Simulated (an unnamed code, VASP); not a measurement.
**TaC: VASP beside the unnamed code**

POSCAR

```
TaC
1.0
    0.0000000000      2.2270000000      2.2270000000
    2.2270000000      0.0000000000      2.2270000000
    2.2270000000      2.2270000000      0.0000000000
Ta C
1 1
Direct
    0.0000000000      0.0000000000      0.0000000000
    0.5000000000      0.5000000000      0.5000000000
```

Contents of INCAR.step1:

```
SYSTEM = TaC
PREC     = Accurate       ! precision mode
ENCUT    = 770            ! plane-wave cutoff, eV
ISMEAR   = 0              ! smearing method
SIGMA    = 0.15           ! smearing width, eV
LREAL    = .False.        ! projectors in reciprocal space
LASPH    = .True.         ! aspherical terms in the spheres
NELM     = 120            ! most SCF steps
NBANDS   = 16             ! bands
GGA      = PE             ! functional
ALGO     = Normal         ! electronic algorithm
EDIFF    = 1E-5           ! SCF threshold, eV
LWAVE    = .True.         ! write WAVECAR
LCHARG   = .False.        ! write CHGCAR
GGA_COMPAT= .False.
```

File INCAR.step2:

```
SYSTEM = TaC
PREC     = Accurate       ! precision mode
ENCUT    = 770            ! plane-wave cutoff, eV
EDIFF    = 1E-6           ! SCF threshold, eV
ISMEAR   = 0              ! smearing method
SIGMA    = 0.15           ! smearing width, eV
LREAL    = .False.        ! projectors in reciprocal space
LASPH    = .True.         ! aspherical terms in the spheres
NELM     = 120            ! most SCF steps
ALGO     = Normal         ! electronic algorithm
ISIF     = 2              ! what is computed and relaxed
LWAVE    = .False.        ! write WAVECAR
LCHARG   = .False.        ! write CHGCAR
METAGGA  = R2SCAN         ! meta-GGA
LMIXTAU  = .True.       
NBANDS   = 16             ! bands
ISTART   = 1            
GGA_COMPAT= .False.
```

Contents of KPOINTS:

```
regular mesh
0
Gamma
  20 20 20
  0 0 0
```

Input for the unnamed code:

```yaml
crystal:
  lattice:
    - [0.0, 2.227, 2.227]
    - [2.227, 0.0, 2.227]
    - [2.227, 2.227, 0.0]
  atoms:
    - { symbol: Ta, position: [0.0, 0.0, 0.0] }
    - { symbol: C, position: [0.5, 0.5, 0.5] }
basis:
  ecutwfc: 500
kpoints:
  mp_grid: { grid: [20, 20, 20] }
hamiltonian:
  xc: r2scan
scf:
  occupations: { method: gaussian, width: 0.15 }
output:
  forces: true
  stress: true
  eigenvalues: true
```

Alike in both runs: task single point; functional r2SCAN; k mesh 20 × 20 × 20; occupations gaussian, width 0.15 eV; no spin polarisation.

|  | VASP | unnamed code |
| --- | --- | --- |
| version | VASP 6.6.1 | unnamed code |
| potentials or method | VASP PAW PBE potentials, release 64 (Ta_sv_GW, C) | scalar-relativistic, plane waves, PAW |
| plane-wave cutoff (eV) | 770 | 500 |
| valence electrons in the cell | 17 | 17 |

The unnamed code gave:

| Quantity | Value |
| --- | --- |
| gap on the k mesh at the Fermi level (eV) | none |
| pressure (GPa) | 1.9 |

Question: What did VASP give for the same quantities?

Answer: gap on the k mesh at the Fermi level (eV): none; pressure (GPa): 1.7.

VASP's potentials were made for PBE, not for r2SCAN. A gap of «none» marks a metal or a gap that the smearing closes.

Spin-orbit coupling is off throughout.

How long it took:

|  | VASP | unnamed code |
| --- | --- | --- |
| wall time | not given | 8 s |
| run on | 1 core | 1 thread |
| processor | Intel Xeon Platinum 8259CL (Skylake/Cascade Lake) | not recorded |
| launch command | `mpirun -np 1 vasp_std > vasp.out` | `dft run input.yaml --threads 1 --pin off --max-ram 1228MiB --backend cpu --events-out ev --progress --plain --runs-dir out` |

Each time is that of a single run on a host shared with other jobs, which can slow it. A run may also have computed things that aren't shown. The unnamed code was a development build. These times show the scale of the cost.
